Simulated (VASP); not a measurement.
Runs of VASP 6.6.1 on CsI. The structure is that of space group Fm-3m (No. 225), or close to it. The cells are those of the table. 

```csv
cell,gap on the mesh (eV),pressure (GPa)
"a = 5.322 Å, angles 60.0°, 2 atoms",(b),(a)
"a = 5.609 Å, angles 60.0°, 2 atoms",3.80,-0.2
"a = 5.733 Å, angles 60.0°, 2 atoms",3.67,-0.6
"a = 5.382 Å, angles 60.0°, 2 atoms",4.06,1.0
```

Alike in all rows: task single point; level PBE; potentials or basis VASP PAW PBE potentials, release 64 (Cs_sv, I); no spin polarisation; k mesh 6 × 6 × 6; smearing gaussian 0.02 eV.

Question: Fill in the values left out.

Answer: (a) 1.5; (b) 4.14.

Caveats: spin-orbit coupling is left out, which moves the levels of the heavy elements.

A k mesh can miss the band edges, and the runs leave out spin-orbit coupling on Cs, I.

Cost: 4 timed runs behind this (PBE single point; inputs of 2 atoms) took 23 to 30 s of wall time each, on one MPI rank of Intel Xeon Platinum 8259CL (Skylake/Cascade Lake). Launch command: `mpirun -np 1 vasp_std > vasp.out`. The hosts were shared with other jobs.
